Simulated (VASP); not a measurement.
Input of a VASP 6.6.1 run:

Contents of INCAR:

```
PREC = Accurate ; ENCUT = 520
EDIFF = 1E-7 ; ISMEAR = -1
SIGMA = 0.1 ; LREAL = False
LASPH = True ; NELM = 100
ALGO = Normal ; ISIF = 2
LWAVE = False ; LCHARG = False
GGA = B5 ; ALDAX = 1.0
AGGAX = 1.0 ; AGGAC = 1.0
ALDAC = 0.0 ; NBANDS = 22
```

KPOINTS

```
Automatic mesh
0
Gamma
  10 10 14
```

The input POSCAR:

```
Ni
1.0
    4.1149188932      0.0000000000      0.0000000000
   -2.0574594466      3.5636242960      0.0000000000
    0.0000000000      0.0000000000      2.4755869522
Ni
3
Direct
    0.0000000000      1.0000000000      1.0000000000
    0.3333333333      0.6666666667      0.5000000000
    0.6666666667      0.3333333333      0.5000000000
```

Potentials or basis: VASP PAW PBE potentials, release 64 (Ni).

Run with:

```bash
$ cat potpaw_PBE.64/Ni/POTCAR > POTCAR
$ mpirun -np 1 vasp_std > vasp.out
```

**Question.** What does it give for the band gap on the k mesh?

**Answer.** Zero (band 15 reaches 8.62 eV, above the bottom of band 16 at 8.06 eV).

**Question.** What does it give for the pressure?

**Answer.** -5.6 GPa.

Stress tensor (GPa, compression positive):
```
-5.63  0.00  0.00
 0.00 -5.63  0.00
 0.00  0.00 -5.47
```

Caveat: the PAW data sets were made with another functional, which shifts forces and pressure a little; the run has no spin polarisation. Spin polarisation is off, so any magnetic state and its effect on volume and gap are missing.

The BLYP single point behind this (3 atoms in its input) took 41 s (wall time) on one MPI rank of Intel Xeon 6975P-C (Granite Rapids). The host was shared with other jobs.
